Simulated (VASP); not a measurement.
# YSi11O23 (a cell with a defect) in VASP: further runs, part 2 of 2

VASP 6.6.1.

**4. Single point, PBE**

Contents of INCAR:

```
SYSTEM = YSi11O23
  PREC = Accurate
  ENCUT = 520
  EDIFF = 1E-6
  ISMEAR = -1
  SIGMA = 0.01
  LREAL = Auto
  LASPH = .TRUE.
  NELM = 120
  ALGO = Normal
  ISIF = 2
  LWAVE = .FALSE.
  LCHARG = .FALSE.
  GGA = PE
  NELECT = 192.0
  NBANDS = 120
  GGA_COMPAT = .FALSE.
```

Contents of KPOINTS:

```
Automatic mesh
0
Gamma
  1 1 1
  0.25 0.25 0.25
```

Contents of POSCAR:

```
YSi11O23
1.0
   -2.5104095100      4.3481568300      5.5092742100
    5.0208190300      0.0000000000      5.5092742100
    5.0208190300      8.6963136500      0.0000000000
Si O Y
11 23 1
Direct
    0.4349011151      0.9051047946      0.0345613967
    0.8748545320      0.4446837089      0.2897614314
    0.0149889609      0.0303576657      0.2480119433
    0.4954042529      0.4964645109      0.0087997762
   -0.1227616955      0.6865308748      0.5046255553
    0.6063442911      0.0720294579      0.1931223961
    0.4307753105      0.8599135768      0.5273914415
    0.9244988920      0.4104192333      0.8053473127
    0.0209132991     -0.0085851779      0.7398835822
    0.0974583998      0.5783505831      0.9623144852
    0.6241522493      0.0115697835      0.6843849445
   -0.1276192744      0.5360963104      0.4220060094
    0.5945347809      0.9522252232      0.0886782104
    0.0190965066      0.8300414781      0.3885097215
    0.4946212548      0.3007740791      0.1446685645
    0.2155922025      0.0112064559      0.1162641244
    0.6543843181      0.4703226331      0.2913462485
    0.5125129743      0.1986084639      0.5870728007
    0.8334520677      1.0519723283      0.1834932321
    0.4393445041      0.6724124655      0.0880564139
    0.9911278785      0.2108121135      0.3149881267
    0.4860045096     -0.0010509752      0.3631533198
    1.0025675913      0.5603749438      0.1362735900
    0.0518627804      0.4239708594      0.9019342922
    0.6479886494      0.8242381251      0.5875408747
    0.0198724238      0.8041751416      0.8789207579
    0.2379999433     -0.0178150417      0.6234302417
    0.6969836247      0.4921519584      0.8797394160
    0.3339872785      0.5262015267      0.9246836370
    0.8528283174      0.9964679078      0.6653739688
    0.4110656876      0.6504607090      0.5401436875
    0.9663642397      0.1902431022      0.7919820981
    0.4972982084     -0.0401015063      0.8540376644
    0.9832844151      0.5541320715      0.6362437439
    0.3942250307      0.4506142027      0.4450287669
```

Potentials or basis: VASP PAW PBE potentials, release 64 (Si, O, Y_sv).

Run with:

```console
$ cat potpaw_PBE.64/Si/POTCAR potpaw_PBE.64/O/POTCAR potpaw_PBE.64/Y_sv/POTCAR > POTCAR
$ mpirun -np 1 vasp_std > vasp.out
```

OUTCAR:

```text
SYSTEM = YSi11O23
   PREC = Accurate
   ENCUT = 520
   EDIFF = 1E-6
   ISMEAR = -1
   LREAL = Auto
   LASPH = .TRUE.
   NELM = 120
   ISIF = 2
   GGA = PE
   NELECT = 192.0

 ion  position               nearest neighbor table
   1  0.435  0.905  0.035-  20 1.63  13 1.63  16 1.64  33 1.65   4 3.02   6 3.07
   2  0.875  0.445  0.290-  17 1.59  23 1.63  21 1.66  12 1.68   3 3.05  10 3.12  35 3.38
   3  0.015  0.030  0.248-  19 1.63  16 1.63  21 1.63  14 1.67   2 3.05   5 3.12
   4  0.495  0.496  0.009-  29 1.61  28 1.62  15 1.63  20 1.63  10 3.00   1 3.02   6 3.09
   5  0.877  0.687  0.505-  12 1.62  34 1.63  14 1.64  25 1.78   8 3.09   3 3.12   7 3.12  35 3.62
[... 7 lines left out ...]
  11  0.624  0.012  0.684-  18 1.57  30 1.62  33 1.63  25 1.89   7 3.10   9 3.14  35 3.65
[... 380 lines left out ...]
  external PRESSURE =     -35.1833006 kB  Pullay stress =       0.0000000 kB

 VOLUME and BASIS-vectors are now :
 -----------------------------------------------------------------------------
  energy-cutoff  :      520.00
  volume of cell :      481.10
      direct lattice vectors                 reciprocal lattice vectors
    -2.510409510  4.348156830  5.509274210    -0.099585346  0.057495626  0.090756056
     5.020819030  0.000000000  5.509274210     0.099585346 -0.057495626  0.090756056
     5.020819030  8.696313650  0.000000000     0.049792673  0.086243439 -0.045378028

 POSITION                                       TOTAL-FORCE (eV/Angst)
 -----------------------------------------------------------------------------------
      3.62611      2.19157      7.38246         0.008817     -0.026263      0.010299
      1.49127      6.32386      7.26970         0.001438      0.079490      0.066001
      1.36002      2.22196      0.24983        -0.033440      0.014033      0.012786
      1.29317      2.23062      5.46448        -0.009317      0.008643      0.006282
      3.77835      8.20275      8.61523         0.004557      0.020571     -0.002421
     -0.19089      4.31593      3.73735         0.006293      0.011407      0.010069
[... 27 lines left out ...]
      3.50822      9.80845      8.47005         0.006446      0.037417     -0.020505
      3.50719      5.58426      4.65445         0.024842     -0.012835     -0.040008
 -----------------------------------------------------------------------------------
    total drift:                                0.008477     -0.016424      0.003497

  FREE ENERGIE OF THE ION-ELECTRON SYSTEM (eV)
  ---------------------------------------------------
  free  energy   TOTEN  =      -279.9052507118 eV

  energy  without entropy=     -279.9052507118  energy(sigma->0) =     -279.90525071
```

OSZICAR:

```text
N       E                     dE             d eps       ncg     rms          rms(c)
DAV:   1     0.130036774519E+04    0.13004E+04   -0.10016E+05   240   0.148E+03
DAV:   2    -0.202583818607E+03   -0.15030E+04   -0.14653E+04   288   0.346E+02
DAV:   3    -0.315719368385E+03   -0.11314E+03   -0.11251E+03   296   0.101E+02
DAV:   4    -0.318536920023E+03   -0.28176E+01   -0.28093E+01   352   0.144E+01
DAV:   5    -0.318602022021E+03   -0.65102E-01   -0.65086E-01   344   0.189E+00    0.591E+01
DAV:   6    -0.279770932084E+03    0.38831E+02   -0.16935E+02   272   0.377E+01    0.349E+01
DAV:   7    -0.279997444013E+03   -0.22651E+00   -0.84293E+00   312   0.797E+00    0.171E+01
DAV:   8    -0.279932014894E+03    0.65429E-01   -0.18398E+00   296   0.460E+00    0.448E+00
DAV:   9    -0.279886732033E+03    0.45283E-01   -0.42998E-01   328   0.254E+00    0.110E+00
DAV:  10    -0.279901588975E+03   -0.14857E-01   -0.67231E-02   280   0.858E-01    0.583E-01
DAV:  11    -0.279903719684E+03   -0.21307E-02   -0.98873E-03   312   0.398E-01    0.284E-01
DAV:  12    -0.279904861340E+03   -0.11417E-02   -0.17271E-03   280   0.163E-01    0.945E-02
DAV:  13    -0.279905214744E+03   -0.35340E-03   -0.50536E-04   280   0.980E-02    0.416E-02
DAV:  14    -0.279905245472E+03   -0.30727E-04   -0.11988E-04   296   0.424E-02    0.211E-02
DAV:  15    -0.279905248757E+03   -0.32853E-05   -0.17604E-05   272   0.165E-02    0.125E-02
DAV:  16    -0.279905250668E+03   -0.19112E-05   -0.53410E-06   256   0.911E-03    0.534E-03
DAV:  17    -0.279905250712E+03   -0.43696E-07   -0.11378E-06   192   0.790E-03
   1 F= -.27990525E+03 E0= -.27990525E+03  d E =-.239516E-13
```

It took 2.6 min on 1 thread of Intel Xeon 8259CL, shared host; peak memory 0.55 GiB.

What came out:

* Free energy: -279.9053 eV
* Largest force: 0.103 eV/Å

Forces in eV/Å, atoms in the order of the input:
```
Si   0.009 -0.026  0.010
Si   0.001  0.079  0.066
Si  -0.033  0.014  0.013
Si  -0.009  0.009  0.006
Si   0.005  0.021 -0.002
Si   0.006  0.011  0.010
Si   0.063  0.002  0.052
Si  -0.041 -0.004  0.005
Si   0.022 -0.005  0.027
Si   0.006 -0.013 -0.002
Si  -0.031  0.040 -0.016
O   -0.032 -0.033 -0.012
O    0.006 -0.003 -0.003
O    0.005 -0.026  0.026
O   -0.017 -0.011  0.003
O   -0.010  0.006 -0.005
O    0.019 -0.047 -0.033
O    0.038 -0.076  0.020
O    0.017  0.006 -0.018
O   -0.005  0.005 -0.004
O    0.016 -0.006  0.006
O   -0.012  0.006  0.007
O   -0.001  0.004 -0.012
O    0.019  0.000  0.008
O    0.003 -0.011  0.011
O   -0.024  0.004 -0.007
O   -0.006  0.006 -0.015
O    0.015  0.007 -0.014
O    0.008  0.010 -0.001
O   -0.001  0.013 -0.002
O   -0.055 -0.007 -0.065
O   -0.006 -0.015  0.005
O   -0.006  0.015 -0.003
O    0.006  0.037 -0.021
Y    0.025 -0.013 -0.040
```

Levels at points of the mesh, in eV from the Fermi level:
```tsv
k point	band 94	band 95	band 96	band 97	band 98	band 99
(0.25, 0.25, 0.25)	-0.78	-0.52	-0.31	4.49	5.53	5.94
```

Caveat: the k points lie up to 0.92 Å⁻¹ apart, too coarse for converged energies, forces and pressures; the cell carries a net charge on a neutralising background, which shifts energy and pressure; the cell is charged against a uniform background, so pressure and absolute levels hang on convention.

**5. Single point, LDA**

Contents of INCAR:

```
SYSTEM = YSi11O23
ALGO = Normal
EDIFF = 1E-6
ENCUT = 520
GGA = CA
GGA_COMPAT = .False.
ISIF = 2
ISMEAR = -1
LASPH = .True.
LCHARG = .False.
LREAL = Auto
LWAVE = .False.
NBANDS = 120
NELECT = 192.0
NELM = 120
PREC = Accurate
SIGMA = 0.01
```

KPOINTS is that of step 4.

Contents of POSCAR:

```
YSi11O23
1.0
   -2.5104095100      4.3481568300      5.5092742100
    5.0208190300      0.0000000000      5.5092742100
    5.0208190300      8.6963136500      0.0000000000
Si O Y
11 23 1
Direct
    0.4040192800      0.9045665000      0.0633047800
    0.9126939000      0.4346889900      0.2671126100
    0.0050127700      0.0024407000      0.2667866400
    0.4947567300      0.5109605800      0.0062131400
    0.0840834000      0.5740723400      0.4443576000
    0.5984813800      0.0758045600      0.2082971200
    0.3950840300      0.9477617400      0.5417323100
    0.9028503300      0.4556180900      0.7632449300
   -0.0042489600      0.0155141400      0.7644425000
    0.1034839200      0.5857659000      0.9328443700
    0.6360298800     -0.1186887300      0.7578226500
    0.0614377500      0.5069094200      0.3144676900
    0.5557220300      0.9480124900      0.1241662900
    0.0734370200      0.8093904800      0.3912265500
    0.5881303800      0.3008950900      0.0985813500
    0.1820405800      0.0209581800      0.1158581800
    0.6892746800      0.5197200900      0.3409030600
    0.2726439300      0.4423299100      0.5000380900
    0.8192723800      0.9858757400      0.2252745900
    0.4236864200      0.6685658600      0.1005479000
    0.9575207500      0.1943973000      0.3248375700
    0.4434262700      0.0677570800      0.3687937300
    0.9629494400      0.5006276800      0.0874512700
    0.0650211900      0.5058476100      0.8112723700
    0.5613619000      0.9727639800      0.6102620800
    0.0604499200      0.8254066000      0.8934113000
    0.1767036300      0.0589414400      0.6241039500
    0.6770704800      0.6093674500      0.8438709600
    0.3376194400      0.4998858900      0.9312355000
    0.8326197400      0.9555886200      0.7197383100
    0.4122426700      0.7184023200      0.5845840400
    0.8936678500      0.2245621100      0.8168935100
    0.4672886600     -0.0277811400      0.8831495800
    0.8918864800      0.5445803700      0.5941454600
    0.5166004000      0.4429297400      0.5482354100
```

Potentials or basis: VASP PAW LDA potentials, release 64 (Si, O, Y_sv).

Run with:

```console
$ cat potpaw_LDA.64/Si/POTCAR potpaw_LDA.64/O/POTCAR potpaw_LDA.64/Y_sv/POTCAR > POTCAR
$ mpirun -np 1 vasp_std > vasp.out
```

It took 2.5 min on 1 thread of Intel Xeon 8259CL, shared host; peak memory 0.41 GiB.

It converged, with:

```
Free energy   : -304.7338 eV
Largest force : 0.485 eV/Å
```

Forces on the atoms (eV/Å):
```
Si  -0.015 -0.028  0.016
Si  -0.047 -0.009  0.014
Si  -0.007 -0.006  0.006
Si  -0.012  0.031 -0.026
Si   0.013 -0.032  0.012
Si  -0.066 -0.009  0.028
Si   0.113 -0.022  0.109
Si   0.015 -0.002 -0.005
Si   0.023 -0.033 -0.008
Si  -0.048 -0.015  0.014
Si   0.066 -0.054  0.103
O    0.225  0.032 -0.202
O    0.261 -0.101 -0.046
O   -0.148 -0.277 -0.174
O    0.038 -0.096 -0.152
O   -0.089  0.344 -0.152
O   -0.159  0.276 -0.020
O    0.189 -0.050  0.094
O    0.248  0.043  0.132
O   -0.123 -0.309  0.226
O   -0.109 -0.328  0.094
O   -0.234  0.196 -0.003
O   -0.027  0.193  0.180
O    0.284 -0.017 -0.138
O    0.028  0.069 -0.333
O   -0.231 -0.277 -0.123
O   -0.148  0.213 -0.156
O    0.001  0.017  0.019
O    0.341  0.090  0.074
O    0.113  0.217 -0.116
O   -0.050 -0.056  0.121
O   -0.184 -0.153  0.223
O   -0.296  0.315 -0.138
O   -0.147  0.267  0.193
Y    0.183 -0.428  0.136
```

Levels at points of the mesh, in eV from the Fermi level:
| k point | band 93 | band 94 | band 95 | band 96 | band 97 | band 98 | band 99 | band 100 |
| --- | --- | --- | --- | --- | --- | --- | --- | --- |
| (0.25, 0.25, 0.25) | -0.96 | -0.69 | -0.58 | -0.37 | 3.71 | 4.87 | 5.50 | 5.74 |

Caveat: the k points lie up to 0.92 Å⁻¹ apart, too coarse for converged energies, forces and pressures; the cell carries a net charge on a neutralising background, which shifts energy and pressure; the cell is charged against a uniform background, so pressure and absolute levels hang on convention.

**6. Single point, LDA**

Contents of INCAR:

```
SYSTEM = YSi11O23
PREC = Accurate
ENCUT = 520
EDIFF = 1E-6
ISMEAR = -1
SIGMA = 0.01
LREAL = Auto
LASPH = .True.
NELM = 120
ALGO = Normal
ISIF = 2
LWAVE = .False.
LCHARG = .True.
GGA = CA
LELF = .True.
LVHAR = .True.
NBANDS = 120
NELECT = 192.0
GGA_COMPAT = .False.
```

KPOINTS is that of step 5.

Contents of POSCAR:

```
YSi11O23
1.0
   -2.5104095100      4.3481568300      5.5092742100
    5.0208190300      0.0000000000      5.5092742100
    5.0208190300      8.6963136500      0.0000000000
Si O Y
11 23 1
Direct
    0.4135971100      0.9182804500      0.0379902100
    0.9812444200      0.3985981500      0.2973758700
    0.0193184300     -0.0370598700      0.2769976900
    0.5018002500      0.5075927500     -0.0233248700
    0.1623550500      0.5194141000      0.4758891200
    0.5993820700      0.0852812500      0.1978265500
    0.3451655900      0.9683768200      0.5147402400
    0.9082092300      0.3982562600      0.7925336400
   -0.0493021600      0.0178130400      0.7458687500
    0.0700207200      0.5813930700      0.9524199700
    0.5277588800      0.0699926500      0.7045223400
    0.1563478200      0.4271221100      0.3503494900
    0.5608292900      0.9678433300      0.1007954500
    0.0883362600      0.7637822400      0.4026104900
    0.5685650600      0.3142820200      0.0996496600
    0.1873524200     -0.0499272700      0.1237675800
    0.7715948500      0.4796181000      0.3962233300
    0.3555165100      0.3921647800      0.5507987700
    0.8093351700      0.9894285000      0.2408293200
    0.5038293200      0.6967235900      0.0199126600
    1.0134353700      0.1636970900      0.3120079500
    0.4248683600      0.0823326600      0.3478802300
    0.9874570000      0.5331910600      0.1271017800
    0.0209627800      0.4338734500      0.8884173800
    0.5043875600      0.9600464900      0.6055503400
   -0.0203024600      0.7992735100      0.8535970100
    0.1242202800      0.0650607900      0.5996477100
    0.6694447500      0.5007951100      0.8182928800
    0.3098709100      0.5385966200      0.9191381800
    0.7445356400      1.0959122900      0.6802523300
    0.3616589600      0.7447268800      0.5385644400
    0.9219606300      0.1638900400      0.8428154300
    0.4042921000      0.0639611000      0.8681311100
    0.9674210300      0.4866235100      0.6167369600
    0.5779986300      0.5062161100      0.5889389000
```

Potentials or basis: VASP PAW LDA potentials, release 64 (Si, O, Y_sv).

Run with:

```console
$ cat potpaw_LDA.64/Si/POTCAR potpaw_LDA.64/O/POTCAR potpaw_LDA.64/Y_sv/POTCAR > POTCAR
$ mpirun -np 1 vasp_std > vasp.out
```

OUTCAR:

```text
SYSTEM = YSi11O23
   PREC = Accurate
   ENCUT = 520
   EDIFF = 1E-6
   ISMEAR = -1
   LREAL = Auto
   LASPH = .True.
   NELM = 120
   ISIF = 2
   GGA = CA
   NELECT = 192.0

 ion  position               nearest neighbor table
   1  0.414  0.918  0.038-  16 1.60  13 1.62  20 1.62  33 1.70  11 3.06   3 3.11   4 3.15
   2  0.981  0.399  0.297-  17 1.60  21 1.65  12 1.66  23 1.66   5 3.06  35 3.52
   3  0.019  0.963  0.277-  21 1.63  16 1.63  14 1.66  19 1.66   1 3.11
   4  0.502  0.508  0.977-  15 1.61  20 1.61  29 1.64  28 1.66   8 2.99   1 3.15  35 3.74
   5  0.162  0.519  0.476-  12 1.65  34 1.67  14 1.70  18 1.71   2 3.06   8 3.10  35 3.61
   6  0.599  0.085  0.198-  22 1.62  19 1.64  15 1.65  13 1.65   7 3.10
   7  0.345  0.968  0.515-  31 1.57  22 1.60  27 1.63  25 1.70  11 3.07   9 3.07   6 3.10  35 3.28
[... 20 lines left out ...]
  26  0.980  0.799  0.854-   9 1.62  10 1.66
  27  0.124  0.065  0.600-   9 1.62   7 1.63
  28  0.669  0.501  0.818-   4 1.66   8 1.67  35 2.60
  29  0.310  0.539  0.919-   4 1.64  10 1.65
  30  0.745  0.096  0.680-  11 1.62   9 1.73  35 2.86
  31  0.362  0.745  0.539-   7 1.57  35 2.03
  32  0.922  0.164  0.843-   9 1.61   8 1.63
  33  0.404  0.064  0.868-  11 1.58   1 1.70
  34  0.967  0.487  0.617-   8 1.62   5 1.67  35 2.96
[... 243 lines left out ...]
      4     -19.1331      2.00000
      5     -18.8889      2.00000
      6     -18.5027      2.00000
[... 100 lines left out ...]
    107       8.3486      0.00000
    108       8.6703      0.00000
 [bands above 108 left out]

------------------------ aborting loop because EDIFF is reached ----------------------------------------

  FORCE on cell =-STRESS in cart. coord.  units (eV):
  Direction    XX          YY          ZZ          XY          YZ          ZX
  --------------------------------------------------------------------------------------
  -------------------------------------------------------------------------------------
  Total      -18.3809314    -52.4419094    -21.6219292      9.3755697     -2.3603973      0.6665744
  in kB      -61.2130401   -174.6445073    -72.0063632     31.2229621     -7.8607058      2.2198573
  external PRESSURE =    -102.6213036 kB  Pullay stress =       0.0000000 kB

 VOLUME and BASIS-vectors are now :
 -----------------------------------------------------------------------------
  energy-cutoff  :      520.00
  volume of cell :      481.10
      direct lattice vectors                 reciprocal lattice vectors
    -2.510409510  4.348156830  5.509274210    -0.099585346  0.057495626  0.090756056
     5.020819030  0.000000000  5.509274210     0.099585346 -0.057495626  0.090756056
     5.020819030  8.696313650  0.000000000     0.049792673  0.086243439 -0.045378028

 POSITION                                       TOTAL-FORCE (eV/Angst)
 -----------------------------------------------------------------------------------
      3.76296      2.12876      7.33768        -0.029443     -0.058365      0.014030
      1.03103      6.85268      7.60193        -0.028229      0.009245      0.026416
      6.17701      2.49286      5.41153        -0.023072     -0.028875      0.040143
      6.19252     10.67538      5.56102        -0.027507     -0.014709      0.063465
      4.58966      4.84443      3.75605         0.063547     -0.063378     -0.085097
     -0.08326      4.32657      3.77200         0.006195     -0.044146     -0.006603
[... 27 lines left out ...]
      3.11115      9.56984      8.01073        -0.138300      0.183384      0.011569
      4.04756      7.63483      5.97324        -0.060511     -0.207823     -0.045682
 -----------------------------------------------------------------------------------
    total drift:                               -0.023736     -0.017766     -0.000354

  FREE ENERGIE OF THE ION-ELECTRON SYSTEM (eV)
  ---------------------------------------------------
  free  energy   TOTEN  =      -302.7989235011 eV

  energy  without entropy=     -302.7989235011  energy(sigma->0) =     -302.79892350
```

Run time: 2.4 min. Hardware: 1 thread of Intel Xeon 8259CL, shared host; peak memory 0.41 GiB.

What came out:

```
Free energy   : -302.7989 eV
Largest force : 0.427 eV/Å
```

Forces in eV/Å, atoms in the order of the input:
```
Si  -0.029 -0.058  0.014
Si  -0.028  0.009  0.026
Si  -0.023 -0.029  0.040
Si  -0.028 -0.015  0.063
Si   0.064 -0.063 -0.085
Si   0.006 -0.044 -0.007
Si   0.052 -0.033  0.055
Si  -0.015  0.013 -0.069
Si   0.093 -0.038  0.019
Si  -0.054 -0.042 -0.026
Si  -0.002  0.037  0.058
O    0.275 -0.003 -0.207
O    0.268 -0.087 -0.059
O   -0.160 -0.105 -0.045
O   -0.111 -0.169 -0.117
O    0.014  0.281  0.074
O   -0.104  0.250  0.029
O    0.160 -0.055  0.078
O    0.118 -0.021  0.124
O    0.060 -0.257 -0.085
O   -0.020 -0.126  0.047
O   -0.131  0.151 -0.026
O   -0.243  0.112 -0.003
O    0.182 -0.204  0.083
O    0.291 -0.180 -0.069
O   -0.083  0.045  0.108
O   -0.130  0.187 -0.101
O   -0.073  0.217 -0.080
O    0.160  0.158 -0.027
O    0.080  0.181 -0.111
O   -0.022  0.105  0.177
O   -0.064 -0.392  0.159
O   -0.304  0.200 -0.003
O   -0.138  0.183  0.012
Y   -0.061 -0.208 -0.046
```

Levels at points of the mesh, in eV from the Fermi level:
```csv
k point,band 93,band 94,band 95,band 96,band 97,band 98,band 99,band 100
"(0.25, 0.25, 0.25)",-0.73,-0.60,-0.43,-0.30,2.38,4.69,5.35,5.60
```

Caveat: the k points lie up to 0.92 Å⁻¹ apart, too coarse for converged energies, forces and pressures; the cell carries a net charge on a neutralising background, which shifts energy and pressure; the cell is charged against a uniform background, so pressure and absolute levels hang on convention.
